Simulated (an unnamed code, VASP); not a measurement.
# Two plane-wave programs on Sn

File INCAR:

```
SYSTEM = Sn
  PREC = Accurate
  ENCUT = 520
  EDIFF = 1E-6
  ISMEAR = 0
  SIGMA = 0.6
  LREAL = .FALSE.
  LASPH = .TRUE.
  NELM = 60
  ALGO = Normal
  ISIF = 2
  LWAVE = .FALSE.
  LCHARG = .TRUE.
  LELF = .TRUE.
  LVHAR = .TRUE.
  NBANDS = 21
```

File KPOINTS:

```
Automatic mesh
0
G
  9 9 9
  0 0 0
```

The input POSCAR:

```
Sn
1.0
    0.0000000000      3.2380799619      3.2380799619
    3.2380799619      0.0000000000      3.2380799619
    3.2380799619      3.2380799619      0.0000000000
Sn
2
Direct
    0.5000000000      0.5000000000      0.5000000000
    0.7500000000      0.7500000000      0.7500000000
```

Input for the unnamed code:

```yaml
crystal:
  lattice:
    - [0.0, 3.2380799619, 3.2380799619]
    - [3.2380799619, 0.0, 3.2380799619]
    - [3.2380799619, 3.2380799619, 0.0]
  atoms:
    - { symbol: Sn, position: [0.5, 0.5, 0.5] }
    - { symbol: Sn, position: [0.75, 0.75, 0.75] }
hamiltonian:
  xc: lda
  pseudopotentials:
    kind: paw
    paw:
      Sn: "pseudopotentials/Sn.paw"
basis:
  ecutwfc: 420
  fft_grid_basis: typed
kpoints:
  mp_grid: { grid: [9, 9, 9], shift: [0, 0, 0] }
magnetization:
  spin_polarized: false
scf:
  occupations: { method: gaussian, width: 0.6 }
  lower_state_search: "off"
output:
  stress: true
```

Alike in both runs: task single point; functional LDA; k mesh 9 × 9 × 9; occupations gaussian, width 0.6 eV; no spin polarisation.

|  | VASP | unnamed code |
| --- | --- | --- |
| version | VASP 6.6.1 | unnamed code |
| potentials or method | VASP PAW LDA potentials, release 64 (Sn_d), cutoff 520 eV | plane waves (420 eV) with PAW, scalar-relativistic |
| valence electrons in the cell | 28 | 28 |

```csv
,VASP,unnamed code,unnamed code less VASP
pressure (GPa),0.1,0.1,-0.01
```

LDA's correlation is that of Perdew and Zunger in VASP and of Perdew and Wang (1992) in the unnamed code.

Time and hardware:

- unnamed code: 0.69 s of wall time on 2 threads of an Intel Xeon 6975P-C (Granite Rapids), started by `dft run input.yaml --threads 2 --pin off --max-ram 5120MiB --backend cpu --events-out ev --progress --plain --runs-dir out`.

Each run was timed once on a host shared with other jobs, which can slow it. A run may also have computed things that aren't shown. The unnamed code was a development build.
